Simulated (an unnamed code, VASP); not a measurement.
## B2Ru3: VASP beside the unnamed code

```xyz
5
Lattice="3.6698 0.0000 0.0000 -1.8349 3.1782 0.0000 0.0000 0.0000 4.8747" Properties=species:S:1:pos:R:3 pbc="T T T"
B     0.0000    2.1188    1.0555
B     1.8349    1.0594    3.8192
Ru    0.0000    0.0000    0.0000
Ru    0.0000    2.1188    3.2767
Ru    1.8349    1.0594    1.5980
```

Change from the starting cell: species swapped into the Ga3Ni2 type (P-3m1, No. 164).

Alike in both runs: functional PBE; k mesh 5 × 5 × 4; occupations gaussian, width 0.2 eV; no spin polarisation.

The unnamed code relaxed the structure, and its values are those at the end. VASP's run is a single point on that final structure, the one shown.

```csv
,VASP,unnamed code
version,VASP 6.6.1,unnamed code
potentials or method,"VASP PAW PBE potentials, release 64 (B, Ru_pv)","scalar-relativistic, plane waves, PAW"
plane-wave cutoff (eV),500,420
valence electrons in the cell,48,54
```

```tsv
	VASP	unnamed code	unnamed code less VASP
gap on the k mesh at the Fermi level (eV)	none	none	-
pressure (GPa)	0.4	0.4	-0.04
rms of the force components (eV/Å)	0.005	0.004	-0.0011
```

A gap of «none» marks a metal or a gap that the smearing closes. VASP's potentials hold 48 valence electrons a cell and the unnamed code's 54, so a difference there can come from the potentials and not from the codes.

The k mesh is coarse, so the values compare programs but aren't converged.

Time and hardware:

|  | VASP | unnamed code |
| --- | --- | --- |
| wall time | not given | 15 s |
| run on | 1 core | 1 thread |
| processor | Intel Xeon 8259CL | Intel Xeon Platinum 8259CL (Skylake/Cascade Lake) |
| launch command | `mpirun -np 1 vasp_std > vasp.out` | `dft run input.yaml --threads 1 --pin off --max-ram 2560MiB --backend cpu --events-out ev --progress --plain --runs-dir out` |

Each time is that of a single run on a host shared with other jobs, which can slow it. The unnamed code's time covers its whole relaxation, of 8 steps. The unnamed code was a development build. These times show the scale of the cost.
